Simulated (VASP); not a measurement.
Wanted: the native input for a VASP 6.6.1 run.

* Task: single point
* Functional: BLYP
* Potentials or basis: VASP PAW PBE potentials, release 64 (Ni)
* Cutoff: 520 eV
* k mesh: 17 × 17 × 17
* Occupations: fermi-dirac, width 0.1 eV
* Spin: no spin polarisation
* Dipole correction: no
* Further INCAR settings: ALGO = Normal; EDIFF = 1e-06; NBANDS = 11

The structure of Ni lies in POSCAR:

```
Ni
1.0
   -1.3825061665      1.3825061665      1.3825061665
    1.3825061665     -1.3825061665      1.3825061665
    1.3825061665      1.3825061665     -1.3825061665
Ni
1
Direct
    0.0000000000      0.0000000000      0.0000000000
```

This cell differs from its parent crystal: volume scaled by 0.92.

These files were run (other wordings do the same):

INCAR

```
SYSTEM = Ni
  PREC = Accurate
  ENCUT = 520
  EDIFF = 1E-6
  ISMEAR = -1
  SIGMA = 0.1
  LREAL = .FALSE.
  LASPH = .TRUE.
  NELM = 60
  ALGO = Normal
  ISIF = 2
  LWAVE = .FALSE.
  LCHARG = .FALSE.
  GGA = B5
  ALDAX = 1.0
  AGGAX = 1.0
  AGGAC = 1.0
  ALDAC = 0.0
  NBANDS = 11
```

KPOINTS

```
regular mesh
0
G
  17 17 17
  0 0 0
```

Potentials or basis: VASP PAW PBE potentials, release 64 (Ni).

The run is started by

```bash
$ cat potpaw_PBE.64/Ni/POTCAR > POTCAR
$ mpirun -np 1 vasp_std > vasp.out
```

It gave:

```
Pressure               : 17.0 GPa
Band gap on the k mesh : zero (band 5 reaches 10.45 eV, above the bottom of band 6 at 9.39 eV)
```

Caveat: the PAW data sets were made with another functional, which shifts forces and pressure a little; the run has no spin polarisation.

Run time: 32 s on 1 thread of Intel Xeon 8259CL, with other jobs on the host, peak memory 0.14 GiB.
